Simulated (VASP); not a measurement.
The system is GePd2.

```xyz
3
Lattice="0.0000 3.1161 3.1161 3.1161 0.0000 3.1161 3.1161 3.1161 0.0000" Properties=species:S:1:pos:R:3 pbc="T T T"
Ge    3.1161    3.1161    3.1161
Pd    1.5580    1.5580    1.5580
Pd    4.6741    4.6741    4.6741
```

The cell was generated, and may not be a known phase.

```yaml
Program: VASP 6.6.1
Task: relaxation of cell and atoms
Functional: PBE
Potentials_or_basis: VASP PAW PBE potentials, release 64 (Ge_d, Pd)
Cutoff: 500 eV
k_mesh: 6 × 6 × 6
Occupations: gaussian, width 0.1 eV
Spin: no spin polarisation
```

At the start: pressure -15.0 GPa; volume 20.17 Å³/atom.

Q: Where does the relaxation end?

A: Over 3 steps the energy falls by 182.1 meV/atom and the volume is 16.98 Å³/atom (-15.8 %); space group Fm-3m (No. 225, to 0.1 Å) before and after.

Step by step:
```tsv
step	energy change (eV)	largest force (eV/Å)	pressure (GPa)	volume (Å³)
1	0.0000	0.0000	-14.99	60.51
2	-0.2417	0.0000	20.43	45.44
3	-0.5462	0.0000	-0.35	50.94
```

Final structure:
```
Ge Pd
1.0
     0.00000    2.94232    2.94232
     2.94232    0.00000    2.94232
     2.94232    2.94232    0.00000
Ge Pd
1 2
Direct
  0.50000 0.50000 0.50000
  0.25000 0.25000 0.25000
  0.75000 0.75000 0.75000
```

Caveat: the volume moved by over 15 % at a fixed basis, so the end points are rough.

The PBE cell relaxation behind this (3 atoms in its input) needed 45 s on one MPI rank of Intel Xeon 8481C. Launch command: `mpirun -np 1 vasp_std > vasp.out`. The host was shared with other jobs, which can slow a run.
